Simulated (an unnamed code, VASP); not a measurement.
# TiB4 in VASP and in the unnamed code

```
CELL_PARAMETERS angstrom
4.01803 0.00000 0.00000
0.00000 4.01803 0.00000
0.00000 0.00000 2.64096
ATOMIC_POSITIONS crystal
Ti 0.00000 0.00000 0.50000
B 0.20120 0.50000 0.00000
B 0.79880 0.50000 0.00000
B 0.50000 0.20120 0.00000
B 0.50000 0.79880 0.00000
```

Alike in both runs: task relaxation of cell and atoms; functional PBE; k mesh 10 × 10 × 14; occupations gaussian, width 0.1 eV; no spin polarisation.

```csv
,VASP,unnamed code
version,VASP 6.6.1,unnamed code
potentials or method,"VASP PAW PBE potentials, release 64 (Ti_sv, B)","scalar-relativistic, plane waves, PAW"
plane-wave cutoff (eV),600,420
valence electrons in the cell,24,24
```

VASP gave:

| Item | Value |
| --- | --- |
| gap on the k mesh at the Fermi level, each at its own relaxed structure (eV) | none |
| relaxed volume (Å³/atom) | 8.49 |
| relaxed length of the cell vector where the two differ most in proportion (Å) | 4.029 |

**Question.** What did the unnamed code give for the same quantities?

**Answer.** gap on the k mesh at the Fermi level, each at its own relaxed structure (eV): none; relaxed volume (Å³/atom): 8.49; relaxed length of the cell vector where the two differ most in proportion (Å): 4.028.

A gap of «none» marks a metal or a gap that the smearing closes.

Run times:

|  | VASP | unnamed code |
| --- | --- | --- |
| wall time | not given | 66 s |
| run on | 1 core | 1 thread |
| processor | Intel Xeon 6975P-C (Granite Rapids) | Arm Neoverse V1 |
| launch command | `mpirun -np 1 vasp_std > vasp.out` | `dft run input.yaml --threads 1 --pin off --max-ram 2560MiB --backend cpu --events-out ev --progress --plain --runs-dir out` |

Each time is that of a single run on a host shared with other jobs, which can slow it. The unnamed code's time covers its whole relaxation, of 7 steps. The unnamed code was a development build. These times show the scale of the cost.
